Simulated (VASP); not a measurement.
# CuSi16 (a cell with a defect) in VASP: relaxation of the atoms with PBE

Aim: the relaxation of the atoms of CuSi16 (a cell with a defect) with PBE.

Program: VASP 6.6.1. These are calculated values, not measurements. Logs are shortened: lines on timing, memory, paths and dates and some standing lists are left out, and cuts for length are marked.

## 1. The cell of the first run

The cell holds a defect, 17 atoms: a = 7.679 Å, b = 7.679 Å, c = 7.679 Å, α = 60.00°, β = 60.00°, γ = 60.00°.

## 2. Relaxation of the atoms, PBE, collinear spin

The input, INCAR:

```
SYSTEM = CuSi16
ALGO = Normal ; EDIFF = 1E-7
EDIFFG = -0.03 ; ENCUT = 520
GGA = PE ; IBRION = 2
ISIF = 2 ; ISMEAR = 0
ISPIN = 2 ; KPAR = 2
LASPH = .True. ; LCHARG = .False.
LMAXMIX = 4 ; LORBIT = 11
LREAL = Auto ; LWAVE = .False.
MAGMOM = 0 0 0 0 0 0 0 0 0 0 0 0 0 0 0 0 1 ; NELM = 150
NSW = 80 ; PREC = Accurate
SIGMA = 0.02
```

The input, KPOINTS:

```
k-points
0
Gamma
  2 2 2
  0 0 0
```

The input, POSCAR:

```
CuSi16
1.0
    0.0000000000      5.4300000000      5.4300000000
    5.4300000000      0.0000000000      5.4300000000
    5.4300000000      5.4300000000      0.0000000000
Si Cu
16 1
Direct
    0.0000000000      0.0000000000      0.0000000000
    0.1250000000      0.1250000000      0.1250000000
    0.0000000000      0.0000000000      0.5000000000
    0.1250000000      0.1250000000      0.6250000000
    0.0000000000      0.5000000000      0.0000000000
    0.1250000000      0.6250000000      0.1250000000
    0.0000000000      0.5000000000      0.5000000000
    0.1250000000      0.6250000000      0.6250000000
    0.5000000000      0.0000000000      0.0000000000
    0.6250000000      0.1250000000      0.1250000000
    0.5000000000      0.0000000000      0.5000000000
    0.6250000000      0.1250000000      0.6250000000
    0.5000000000      0.5000000000      0.0000000000
    0.6250000000      0.6250000000      0.1250000000
    0.5000000000      0.5000000000      0.5000000000
    0.6250000000      0.6250000000      0.6250000000
    0.3790167200      0.3659411100      0.3755969400
```

Potentials or basis: VASP PAW PBE potentials, release 64 (Si, Cu).

Started as:

```
cat potpaw_PBE.64/Si/POTCAR potpaw_PBE.64/Cu/POTCAR > POTCAR
mpirun -np 4 vasp_std > vasp.out
```

OUTCAR:

```text
SYSTEM = CuSi16
   EDIFF = 1E-7
   EDIFFG = -0.03
   ENCUT = 520
   GGA = PE
   IBRION = 2
   ISIF = 2
   ISMEAR = 0
   ISPIN = 2
   LASPH = .True.
   LORBIT = 11
   LREAL = Auto
   NELM = 150
   NSW = 80
   PREC = Accurate

 ion  position               nearest neighbor table
   1  0.000  0.000  0.000-   2 2.35   4 2.35   6 2.35  10 2.35
   2  0.125  0.125  0.125-   1 2.35   3 2.35   5 2.35   9 2.35
   3  0.000  0.000  0.500-   2 2.35   4 2.35   8 2.35  12 2.35
   4  0.125  0.125  0.625-   1 2.35   3 2.35   7 2.35  11 2.35  17 2.69
   5  0.000  0.500  0.000-   2 2.35   6 2.35   8 2.35  14 2.35
   6  0.125  0.625  0.125-   1 2.35   5 2.35   7 2.35  13 2.35  17 2.74
   7  0.000  0.500  0.500-   4 2.35   6 2.35   8 2.35  16 2.35  17 2.38
   8  0.125  0.625  0.625-   3 2.35   5 2.35   7 2.35  15 2.35  17 2.76
   9  0.500  0.000  0.000-   2 2.35  10 2.35  12 2.35  14 2.35
  10  0.625  0.125  0.125-   1 2.35   9 2.35  11 2.35  13 2.35  17 2.67
  11  0.500  0.000  0.500-  17 2.29  10 2.35  12 2.35  16 2.35   4 2.35
  12  0.625  0.125  0.625-   3 2.35   9 2.35  11 2.35  15 2.35  17 2.69
  13  0.500  0.500  0.000-   6 2.35  10 2.35  14 2.35  16 2.35  17 2.36
  14  0.625  0.625  0.125-   5 2.35   9 2.35  13 2.35  15 2.35  17 2.74
  15  0.500  0.500  0.500-   8 2.35  12 2.35  14 2.35  16 2.35  17 2.38
  16  0.625  0.625  0.625-   7 2.35  11 2.35  13 2.35  15 2.35
  17  0.379  0.366  0.376-  11 2.29  13 2.36   7 2.38  15 2.38  10 2.67   4 2.69  12 2.69   6 2.74
                            14 2.74   8 2.76

  LATTYP: Found a face centered cubic cell.
 ALAT       =    10.8600000000

  Lattice vectors:

 A1 = (   0.0000000000,   5.4300000000,   5.4300000000)
 A2 = (   5.4300000000,   0.0000000000,   5.4300000000)
 A3 = (   5.4300000000,   5.4300000000,   0.0000000000)

Analysis of symmetry for initial positions (statically):
=====================================================================
 Subroutine PRICEL returns:
 Original cell was already a primitive cell.

 Routine SETGRP: Setting up the symmetry group for a
 face centered cubic supercell.

 Subroutine GETGRP returns: Found  1 space group operations
 (whereof  1 operations were pure point group operations)
 out of a pool of 48 trial point group operations.

The static configuration has the point symmetry C_1 .

Analysis of symmetry for dynamics (positions and initial velocities):
=====================================================================
 Subroutine PRICEL returns:
 Original cell was already a primitive cell.

[... 156 lines left out ...]
  Fermi-wavevector in a.u.,A,eV,Ry     =   1.009142  1.907001 13.855720  1.018367
  Thomas-Fermi vector in A             =   2.142052
   LORBIT       =     11    0 simple, 1 ext, 2 COOP (PROOUT), +10 PAW based schemes
   GGA     = PE    functional components
   LHFCALC =     F    Hartree Fock is set to
   AEXX    =    0.0000 exact exchange contribution
   IVDW    =     0    specifies the selected vdW correction
   LEPSILON=     F    determine dielectric tensor
   LRPA    =     F    only Hartree local field effects (RPA)
 conjugate gradient relaxation of ions
 spin polarized calculation
 Gauss-broadening in eV      SIGMA  =   0.02
  energy-cutoff  :      520.00
  volume of cell :      320.21
 maximum number of plane-waves:      8646
 NGX is ok and might be reduce to    60

--------------------------------------- Ionic step        1  -------------------------------------------

 number of electron      75.0000004 magnetization       0.2478942

 Free energy of the ion-electron system (eV)
  ---------------------------------------------------
  ext. energy  EPLUGINS =         0.00000000
  ---------------------------------------------------
  free energy    TOTEN  =       -87.38883581 eV

  energy without entropy =      -87.38697168  energy(sigma->0) =      -87.38790375

------------------------ aborting loop because EDIFF is reached ----------------------------------------

  FORCE on cell =-STRESS in cart. coord.  units (eV):
  Direction    XX          YY          ZZ          XY          YZ          ZX
  --------------------------------------------------------------------------------------
  -------------------------------------------------------------------------------------
  Total        9.5629700      9.5570717      9.5575210     -0.3289075     -0.5691225      0.3017929
  in kB       47.8491130     47.8196006     47.8218484     -1.6457160     -2.8476516      1.5100459
  external PRESSURE =      47.8301873 kB  Pullay stress =       0.0000000 kB
[... 293 lines left out ...]
--------------------------------------- Ionic step        7  -------------------------------------------

 number of electron      75.0000003 magnetization       0.2695642

 Free energy of the ion-electron system (eV)
  ---------------------------------------------------
  ext. energy  EPLUGINS =         0.00000000
  ---------------------------------------------------
  free energy    TOTEN  =       -87.44842836 eV

  energy without entropy =      -87.44547443  energy(sigma->0) =      -87.44695139

 E-fermi :   6.9158     XC(G=0):  -9.6629

 val. band max:        6.9114136926   @ k =   0.5000   0.0000   0.0000
 cond. band min:       6.9208086182   @ k =   0.0000   0.0000   0.5000
 fundamental gap:      0.0093949256
 Fermi energy:         6.9158002516

 spin component 1

 k-point     1 :       0.0000    0.0000    0.0000
  band No.  band energies     occupation
      1      -5.9376      1.00000
      2      -3.5490      1.00000
      3      -3.5458      1.00000
      4      -3.5432      1.00000
      5      -3.5228      1.00000
      6      -2.0236      1.00000
[... 397 lines left out ...]
     47      10.4629      0.00000
     48      10.4638      0.00000
 Fermi energy:         6.9158002516

 spin component 2

 k-point     1 :       0.0000    0.0000    0.0000
  band No.  band energies     occupation
      1      -5.9199      1.00000
      2      -3.5359      1.00000
      3      -3.5327      1.00000
      4      -3.5301      1.00000
      5      -3.5069      1.00000
      6      -1.9878      1.00000
[... 441 lines left out ...]
  FREE ENERGIE OF THE ION-ELECTRON SYSTEM (eV)
  ---------------------------------------------------
  free  energy   TOTEN  =       -87.4484283565 eV

  energy  without entropy=      -87.4454744301  energy(sigma->0) =      -87.44695139

 reached required accuracy - stopping structural energy minimisation

 total charge

# of ion       s       p       d       tot
------------------------------------------
    1        0.742   0.954   0.000   1.696
    2        0.740   0.961   0.000   1.701
    3        0.741   0.955   0.000   1.696
    4        0.735   0.950   0.000   1.685
    5        0.741   0.955   0.000   1.696
    6        0.735   0.950   0.000   1.685
[... 9 lines left out ...]
   16        0.779   0.947   0.000   1.727
   17        0.492   0.400   9.218  10.109
--------------------------------------------------
tot         12.319  15.698   9.218  37.234

 magnetization (x)

# of ion       s       p       d       tot
------------------------------------------
    1        0.001   0.001   0.000   0.002
    2        0.001  -0.000   0.000   0.000
    3        0.002   0.002   0.000   0.003
    4        0.001   0.000   0.000   0.001
    5        0.002   0.002   0.000   0.004
    6        0.001   0.000   0.000   0.001
[... 9 lines left out ...]
   16        0.013   0.012   0.000   0.024
   17        0.031   0.006  -0.001   0.035
--------------------------------------------------
tot          0.063   0.026  -0.001   0.088
```

OSZICAR:

```text
N       E                     dE             d eps       ncg     rms          rms(c)
DAV:   1     0.354122647492E+03    0.35412E+03   -0.28244E+04  1536   0.135E+03
DAV:   2    -0.449700474056E+02   -0.39909E+03   -0.37791E+03  1600   0.262E+02
[... 66 lines left out ...]
DAV:   1    -0.874481929600E+02   -0.11721E-03   -0.46392E-01  1560   0.254E+00    0.705E-02
DAV:   2    -0.874484830387E+02   -0.29008E-03   -0.33747E-03  2376   0.428E-01    0.543E-02
DAV:   3    -0.874484505022E+02    0.32537E-04   -0.19301E-04  2232   0.327E-01    0.355E-02
DAV:   4    -0.874484286394E+02    0.21863E-04   -0.74604E-05  2360   0.879E-02    0.111E-02
DAV:   5    -0.874484285057E+02    0.13371E-06   -0.13447E-05  2288   0.348E-02    0.570E-03
DAV:   6    -0.874484284223E+02    0.83364E-07   -0.18263E-06  2376   0.179E-02    0.402E-03
DAV:   7    -0.874484283565E+02    0.65847E-07   -0.79184E-07  2224   0.674E-03
   7 F= -.87448428E+02 E0= -.87446951E+02  d E =-.943920E-03  mag=     0.2695
```

CONTCAR:

```text
CuSi16
   1.00000000000000
     0.0000000000000000    5.4299999999999997    5.4299999999999997
     5.4299999999999997    0.0000000000000000    5.4299999999999997
     5.4299999999999997    5.4299999999999997    0.0000000000000000
  Si              Cu
    16     1
Direct
     0.9999395656831799    0.0002499973824293    0.0000581078920897
     0.1251103174687414    0.1248500497973273    0.1249148390228413
     0.0000561936260093    0.0004120289667504    0.4994880149565646
     0.1249704667260909    0.1238845518607905    0.6256245240529643
     0.0001222416721114    0.4994893669215366    0.0002815376611395
     0.1244051136946337    0.6259137572428658    0.1240642322629090
[... 9 lines left out ...]
     0.6256649637230007    0.6232262931264994    0.6253826341130402
     0.3769859368534148    0.3708648877471569    0.3748983226230311

  0.00000000E+00  0.00000000E+00  0.00000000E+00
  0.00000000E+00  0.00000000E+00  0.00000000E+00
  0.00000000E+00  0.00000000E+00  0.00000000E+00
  0.00000000E+00  0.00000000E+00  0.00000000E+00
  0.00000000E+00  0.00000000E+00  0.00000000E+00
  0.00000000E+00  0.00000000E+00  0.00000000E+00
[... 9 lines left out ...]
  0.00000000E+00  0.00000000E+00  0.00000000E+00
  0.00000000E+00  0.00000000E+00  0.00000000E+00
```

Run time: 5.4 min. Hardware: 4 MPI ranks of Intel Xeon 6975P-C (Granite Rapids), shared host; peak memory 0.47 GiB.

What came out:

```
Free energy                                           : -87.4484 eV
Energy gained by relaxing                             : 3.5 meV/atom
Ionic steps                                           : 7
Pressure after relaxing                               : 4.4 GPa
Largest force after relaxing                          : 0.021 eV/Å
Net moment                                            : 0.27 μB per cell
Site moments                                          : Si +0.00, +0.02 (each value once); Cu +0.04 μB
Valence electrons inside the program's atomic spheres : Si 1.70, 1.69, 1.68, 1.73 (each value once); Cu 10.11
```

Forces on the atoms (eV/Å):
```
Si  -0.005 -0.009 -0.006
Si   0.002 -0.003  0.003
Si   0.008  0.004 -0.004
Si  -0.001 -0.001 -0.017
Si   0.006 -0.006  0.006
Si   0.001 -0.004 -0.004
Si   0.003  0.000  0.002
Si   0.001  0.001 -0.001
Si  -0.004  0.005  0.009
Si  -0.021  0.001 -0.001
Si   0.007 -0.007  0.007
Si   0.000  0.016  0.001
Si  -0.002 -0.003  0.003
Si   0.001  0.003  0.004
Si   0.002 -0.002  0.000
Si  -0.011  0.007 -0.007
Cu   0.013 -0.004  0.005
```

The path:
```csv
step,energy change (eV),largest force (eV/Å),pressure (GPa)
1,0.0000,0.9871,4.78
2,-0.0575,0.1464,4.45
3,-0.0575,0.1433,4.45
4,-0.0586,0.0823,4.44
5,-0.0586,0.0840,4.44
6,-0.0592,0.0542,4.44
7,-0.0596,0.0212,4.44
```

Final structure:
```
CELL_PARAMETERS angstrom
0.00000 5.43000 5.43000
5.43000 0.00000 5.43000
5.43000 5.43000 0.00000
ATOMIC_POSITIONS crystal
Si 0.99994 0.00025 0.00006
Si 0.12511 0.12485 0.12491
Si 0.00006 0.00041 0.49949
Si 0.12497 0.12388 0.62562
Si 0.00012 0.49949 0.00028
Si 0.12441 0.62591 0.12406
Si 0.99547 0.50150 0.50151
Si 0.12403 0.62606 0.62585
Si 0.49973 0.00026 0.00007
Si 0.62545 0.12417 0.12495
Si 0.50265 0.99206 0.50265
Si 0.62554 0.12385 0.62563
Si 0.50176 0.50174 0.99473
Si 0.62564 0.62593 0.12403
Si 0.50149 0.50147 0.50147
Si 0.62566 0.62323 0.62538
Cu 0.37699 0.37086 0.37490
```

Caveat: the k points lie up to 0.50 Å⁻¹ apart.
